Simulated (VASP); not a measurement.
Write the native input for VASP 6.6.1 that does the following.

```yaml
Task: single point
Functional: PBE
Dispersion: D3(BJ)
Potentials_or_basis: VASP PAW PBE potentials, release 64 (B, O)
Cutoff: 520 eV
k_mesh: 21 × 21 × 6
Occupations: gaussian, width 0.15 eV
Spin: no spin polarisation
Dipole_correction: no
Further_INCAR_settings: ALGO = Fast; EDIFF = 1e-07; NBANDS = 21
```

The structure of B2O lies in POSCAR:

```
B2O
1.0
    2.4122822226      0.0000000000      0.0000000000
   -1.2061411113      2.0890976859      0.0000000000
    0.0000000000      0.0000000000     10.3462784527
B O
4 2
Direct
    0.0000000000      0.0000000000      0.4099026039
    0.0000000000      0.0000000000      0.5900973961
    0.6666666667      0.3333333333      0.0293462865
    0.3333333333      0.6666666667      0.9706537135
    0.6666666667      0.3333333333      0.3525784977
    0.3333333333      0.6666666667      0.6474215023
```

These files were run (other wordings do the same):

INCAR

```
SYSTEM = B2O
  PREC = Accurate
  ENCUT = 520
  EDIFF = 1E-7
  ISMEAR = 0
  SIGMA = 0.15
  LREAL = .FALSE.
  LASPH = .TRUE.
  NELM = 60
  ALGO = Fast
  ISIF = 2
  LWAVE = .FALSE.
  LCHARG = .TRUE.
  GGA = PE
  IVDW = 12
  LELF = .TRUE.
  LVHAR = .TRUE.
  NBANDS = 21
```

KPOINTS

```
regular mesh
0
G
  21 21 6
  0 0 0
```

Potentials or basis: VASP PAW PBE potentials, release 64 (B, O).

Launch:

```sh
$ cat potpaw_PBE.64/B/POTCAR potpaw_PBE.64/O/POTCAR > POTCAR
$ mpirun -np 1 vasp_std > vasp.out
```

It gave:

```
Pressure                   : 18.6 GPa
Largest force              : 1.992 eV/Å
Band gap on the k mesh     : zero (bands 12 and 13 overlap by 3.37 eV)
Dispersion energy per atom : -0.138 eV
```

Caveat: the stress differs along the axes, from -6 to 31 GPa; forces of over 1 eV/Å act on the atoms, so gaps and moduli don't describe the material at rest.

Wall time 4.4 min on 1 thread of Oxide Virtual Turin-like Processor, on a shared host, peak memory 0.31 GiB.
